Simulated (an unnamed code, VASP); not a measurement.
**CuW2 in VASP and in the unnamed code**

```
CELL_PARAMETERS angstrom
4.69679 0.00000 0.00000
-2.34839 4.06754 0.00000
0.00000 0.00000 6.54752
ATOMIC_POSITIONS crystal
Cu 0.50000 0.00000 0.00000
Cu 0.50000 0.50000 0.66667
Cu 0.00000 0.50000 0.33333
W 0.16260 0.32520 0.00000
W 0.83740 0.16260 0.66667
W 0.67480 0.83740 0.33333
W 0.83740 0.67480 0.00000
W 0.16260 0.83740 0.66667
W 0.32520 0.16260 0.33333
```

Alike in both runs: task single point; functional PBE; k mesh 6 × 6 × 4; occupations gaussian, width 0.1 eV; no spin polarisation.

```csv
,VASP,unnamed code
version,VASP 6.6.1,unnamed code
potentials or method,"VASP PAW PBE potentials, release 64 (Cu, W_sv)","scalar-relativistic, plane waves, PAW"
plane-wave cutoff (eV),520,420
valence electrons in the cell,117,141
```

```tsv
	VASP	unnamed code	unnamed code less VASP
gap on the k mesh at the Fermi level (eV)	none	none	-
pressure (GPa)	23.0	22.2	-0.80
traceless stress, the component that is largest in VASP (GPa)	11.68	11.41	-0.271
rms of the force components (eV/Å)	0.202	0.196	-0.0062
```

Atom by atom the forces differ by 0.006 eV/Å (rms over components). A gap of «none» marks a metal or a gap that the smearing closes. With one functional, cell and mesh, what is left measures potentials, basis and numerics. VASP's potentials hold 117 valence electrons a cell and the unnamed code's 141, so a difference there can come from the potentials and not from the codes.

Spin-orbit coupling is off throughout.

Cost of the runs:

- unnamed code: 33 s of wall time on 1 thread (processor not recorded), started by `dft run input.yaml --threads 1 --pin off --max-ram 2560MiB --backend cpu --events-out ev --progress --plain --runs-dir out`.

Each run was timed once on a host shared with other jobs, which can slow it. A time includes anything else that the run computed. The unnamed code was a development build.
